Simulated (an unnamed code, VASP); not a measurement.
**BaTe in VASP and in the unnamed code**

```xyz
8
Lattice="4.9557 0.0009 -0.0001 -2.4771 4.2914 0.0002 -0.0003 -0.0001 16.7509" Properties=species:S:1:pos:R:3 pbc="T T T"
Ba    2.4777    1.4331   14.6945
Ba    0.0022    2.8626    2.0584
Ba    0.0002    2.8600    6.3182
Ba    2.4763    1.4287   10.4338
Te    0.0013    0.0019   -0.0005
Te   -0.0009   -0.0019    8.3752
Te    2.4789    1.4313    4.1869
Te   -0.0011    2.8610   12.5622
```

Change from the starting cell: cell x1, atoms moved at random (sigma 0.15 Å) and cell strained at random (1.5 %), then relaxed without symmetry.

Alike in both runs: functional PBE; k mesh 3 × 3 × 1; occupations gaussian, width 0.1 eV; no spin polarisation.

The unnamed code relaxed the structure, and its values are those at the end. VASP's run is a single point on that final structure, the one shown.

```csv
,VASP,unnamed code
version,VASP 6.6.1,unnamed code
potentials or method,"VASP PAW PBE potentials, release 64 (Ba_sv, Te)","scalar-relativistic, plane waves, PAW"
plane-wave cutoff (eV),520,420
valence electrons in the cell,64,104
```

|  | VASP | unnamed code | unnamed code less VASP |
| --- | --- | --- | --- |
| gap on the k mesh at the Fermi level (eV) | 1.84 | 1.91 | +0.074 |
| least direct gap on the mesh (eV) | 2.18 | 2.23 | +0.047 |
| pressure (GPa) | 0.3 | 0.0 | -0.32 |
| rms of the force components (eV/Å) | 0.003 | 0.002 | -0.0013 |

VASP's potentials hold 64 valence electrons a cell and the unnamed code's 104, so a difference there can come from the potentials and not from the codes.

The k mesh is coarse, so the values compare programs but aren't converged. Neither program's run includes spin-orbit coupling.

Run times:

- unnamed code: 81 s of wall time on 1 thread of an Arm Neoverse V2, started by `dft run input.yaml --threads 1 --pin off --max-ram 2560MiB --backend cpu --events-out ev --progress --plain --runs-dir out`.

Each time is that of a single run on a shared host, so it is rough. The unnamed code's time covers its whole relaxation, of 6 steps. The unnamed code was a development build.
